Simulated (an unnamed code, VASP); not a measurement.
Two plane-wave programs on ZnCd3Se2

The input INCAR:

```
PREC = Accurate
ENCUT = 600
EDIFF = 1E-7
ISMEAR = 0
SIGMA = 0.1
LREAL = F
LASPH = T
NELM = 100
ALGO = Normal
ISIF = 3
LWAVE = F
LCHARG = F
GGA = PE
IBRION = 2
NSW = 90
EDIFFG = -0.04
```

KPOINTS

```
Automatic mesh
0
Gamma
  3 3 4
```

POSCAR

```
ZnCd3Se2
1.0
    6.4851856300      0.0000000000      0.0000000000
   -3.2425928200      5.6163355100      0.0000000000
    0.0000000000      0.0000000000      3.8120594900
Zn Cd Se
1 3 2
Direct
    0.0000000000      0.0000000000      0.5000000000
    0.0000000000      0.5000000000      0.0000000000
    0.5000000000      0.0000000000      0.0000000000
    0.5000000000      0.5000000000      0.0000000000
    0.3333333300      0.6666666700      0.5000000000
    0.6666666700      0.3333333300      0.5000000000
```

Input for the unnamed code:

```yaml
crystal:
  lattice:
    - [6.48518563, 0.0, 0.0]
    - [-3.24259282, 5.61633551, 0.0]
    - [0.0, 0.0, 3.81205949]
  atoms:
    - { symbol: Zn, position: [0.0, 0.0, 0.5] }
    - { symbol: Cd, position: [0.0, 0.5, 0.0] }
    - { symbol: Cd, position: [0.5, 0.0, 0.0] }
    - { symbol: Cd, position: [0.5, 0.5, 0.0] }
    - { symbol: Se, position: [0.33333333, 0.66666667, 0.5] }
    - { symbol: Se, position: [0.66666667, 0.33333333, 0.5] }
basis:
  ecutwfc: 420
kpoints:
  mp_grid: { grid: [3, 3, 4] }
hamiltonian:
  xc: pbe
scf:
  occupations: { method: gaussian, width: 0.1 }
  lower_state_search: "off"
output:
  forces: true
  stress: true
  eigenvalues: true
relax:
  adjacent_minimum: "off"
  f_tol: 0.04
  max_steps: 70
  cell: { stress_tol: 0.4 }
```

Change from the starting cell: species swapped into the TmB2Rh3 type (P6/mmm, No. 191).

Alike in both runs: task relaxation of cell and atoms; functional PBE; k mesh 3 × 3 × 4; occupations gaussian, width 0.1 eV; no spin polarisation.

|  | VASP | unnamed code |
| --- | --- | --- |
| version | VASP 6.6.1 | unnamed code |
| potentials or method | VASP PAW PBE potentials, release 64 (Zn, Cd, Se), cutoff 600 eV | scalar-relativistic, plane waves, PAW |
| valence electrons in the cell | 60 | 104 |

The unnamed code gave:

* gap on the k mesh at the Fermi level, each at its own relaxed structure (eV): none
* relaxed volume (Å³/atom): 28.79
* relaxed cell length with the largest relative difference (Å): 7.063

**Question.** Estimate VASP's values.

**Answer.** gap on the k mesh at the Fermi level, each at its own relaxed structure (eV): none; relaxed volume (Å³/atom): 28.99; relaxed cell length with the largest relative difference (Å): 7.086.

A gap of «none» marks a metal or a gap that the smearing closes. VASP's potentials hold 60 valence electrons a cell and the unnamed code's 104, so a difference there can come from the potentials and not from the codes.

The k mesh is coarse, so the values compare programs but aren't converged. Noted on VASP's run: the volume moved by over 15 %.

Cost of the runs:

- unnamed code: 33 s of wall time on 1 thread of an Arm Neoverse V1, started by `dft run input.yaml --threads 1 --pin off --max-ram 2560MiB --backend cpu --events-out ev --progress --plain --runs-dir out`.

Each run was timed once on a host shared with other jobs, which can slow it. The unnamed code's time covers its whole relaxation, of 5 steps. The unnamed code was a development build. These times show the scale of the cost.
